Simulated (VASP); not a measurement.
Wanted: the native input for a VASP 6.6.1 run.

```
Task                   : single point
Functional             : PBE
Potentials or basis    : VASP PAW PBE potentials, release 64 (Sr_sv, V_sv, O)
Cutoff                 : 520 eV
k mesh                 : 10 × 10 × 10
Occupations            : gaussian, width 0.1 eV
Spin                   : collinear spin, ferromagnetic start
Starting moments       : [0.0, 0.23, 0.0, 0.0, 0.0] μB
Dipole correction      : no
Further INCAR settings : ALGO = Normal; EDIFF = 1e-06; NBANDS = 32
```

The structure of SrVO3 lies in POSCAR:

```
SrVO3
1.0
    3.7213025306      0.0000000000      0.0000000000
    0.0000000000      3.7213025306      0.0000000000
    0.0000000000      0.0000000000      3.7213025306
Sr V O
1 1 3
Direct
    0.5000000000      0.5000000000      0.5000000000
    0.0000000000      0.0000000000      0.0000000000
    0.5000000000      0.0000000000      0.0000000000
    0.0000000000      0.5000000000      0.0000000000
    0.0000000000      0.0000000000      0.5000000000
```

One way to write it, as run:

INCAR

```
SYSTEM = SrVO3
PREC = Accurate
ENCUT = 520
EDIFF = 1E-6
ISMEAR = 0
SIGMA = 0.1
LREAL = .FALSE.
LASPH = .TRUE.
NELM = 150
ALGO = Normal
ISIF = 2
LWAVE = .FALSE.
LCHARG = .TRUE.
ISPIN = 2
MAGMOM = 0 0.23 0 0 0
LORBIT = 11
LMAXMIX = 4
GGA = PE
LELF = .TRUE.
LVHAR = .TRUE.
NBANDS = 32
```

KPOINTS

```
regular mesh
0
G
  10 10 10
  0 0 0
```

Potentials or basis: VASP PAW PBE potentials, release 64 (Sr_sv, V_sv, O).

The run is started by

```console
$ cat potpaw_PBE.64/Sr_sv/POTCAR potpaw_PBE.64/V_sv/POTCAR potpaw_PBE.64/O/POTCAR > POTCAR
$ mpirun -np 1 vasp_std > vasp.out
```

It gave:

The pressure is 26.3 GPa, the net moment is 0.26 μB per cell and the site moments are Sr +0.00; V +0.24; O +0.00 μB. The valence electrons inside the program's atomic spheres are Sr 8.10; V 11.86; O 5.11.

Caveat: the cell stands under pressure; a moment this small can come from the mesh or the smearing.

Wall time 79 s on 1 thread of Intel(R) Xeon(R) 6975P-C (Granite Rapids) (shared host), peak memory 0.27 GiB.
